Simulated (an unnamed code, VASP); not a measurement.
**One calculation of BiPb2, two programs**

INCAR

```
SYSTEM = BiPb2
ALGO = Fast
EDIFF = 1E-7
EDIFFG = -0.04
ENCUT = 600
GGA = PE
IBRION = 2
ISIF = 3
ISMEAR = 0
LASPH = .TRUE.
LCHARG = .FALSE.
LREAL = .FALSE.
LWAVE = .FALSE.
NELM = 60
NSW = 90
PREC = Accurate
SIGMA = 0.1
```

File KPOINTS:

```
k-points
0
G
  4 4 4
  0 0 0
```

Contents of POSCAR:

```
BiPb2
1.0
    6.7327072258      0.0000000000      0.0000000000
    0.0000000000      6.7327072258      0.0000000000
    0.0000000000      0.0000000000      4.3365434657
Bi Pb
2 4
Direct
    0.0000000000      0.0000000000      0.0000000000
    0.5000000000      0.5000000000      0.5000000000
    0.3060000000      0.3060000000      0.0000000000
    0.1940000000      0.8060000000      0.5000000000
    0.6940000000      0.6940000000      0.0000000000
    0.8060000000      0.1940000000      0.5000000000
```

Input for the unnamed code:

```yaml
crystal:
  lattice:
    - [6.7327072258, 0.0, 0.0]
    - [0.0, 6.7327072258, 0.0]
    - [0.0, 0.0, 4.3365434657]
  atoms:
    - { symbol: Bi, position: [0.0, 0.0, 0.0] }
    - { symbol: Bi, position: [0.5, 0.5, 0.5] }
    - { symbol: Pb, position: [0.306, 0.306, 0.0] }
    - { symbol: Pb, position: [0.194, 0.806, 0.5] }
    - { symbol: Pb, position: [0.694, 0.694, 0.0] }
    - { symbol: Pb, position: [0.806, 0.194, 0.5] }
basis:
  ecutwfc: 420
kpoints:
  mp_grid: { grid: [4, 4, 4] }
hamiltonian:
  xc: pbe
scf:
  occupations: { method: gaussian, width: 0.1 }
  lower_state_search: "off"
output:
  forces: true
  stress: true
  eigenvalues: true
relax:
  adjacent_minimum: "off"
  f_tol: 0.04
  max_steps: 70
  cell: { stress_tol: 0.4 }
```

Alike in both runs: task relaxation of cell and atoms; functional PBE; k mesh 4 × 4 × 4; occupations gaussian, width 0.1 eV; no spin polarisation.

|  | VASP | unnamed code |
| --- | --- | --- |
| version | VASP 6.6.1 | unnamed code |
| potentials or method | VASP PAW PBE potentials, release 64 (Bi_d, Pb_d) | scalar-relativistic, plane waves, PAW |
| plane-wave cutoff (eV) | 600 | 420 |
| valence electrons in the cell | 86 | 86 |

```csv
,VASP,unnamed code,unnamed code less VASP
"gap on the k mesh at the Fermi level, each at its own relaxed structure (eV)",none,none,-
relaxed volume (Å³/atom),44.28,44.31,+0.030
relaxed length of the cell vector where the two differ most in proportion (Å),4.719,4.733,+0.0140
```

A gap of «none» marks a metal or a gap that the smearing closes.

The k mesh is coarse, so the values compare programs but aren't converged. Neither program's run includes spin-orbit coupling. Noted on VASP's run: the volume moved by over 15 %.

Time and hardware:

- unnamed code: 110 s of wall time on 1 thread of an Arm Neoverse V1, started by `dft run input.yaml --threads 1 --pin off --max-ram 2560MiB --backend cpu --events-out ev --progress --plain --runs-dir out`.

Each time is that of a single run on a shared host, so it is rough. The unnamed code's time covers its whole relaxation, of 7 steps. The unnamed code was a development build. These times show the scale of the cost.
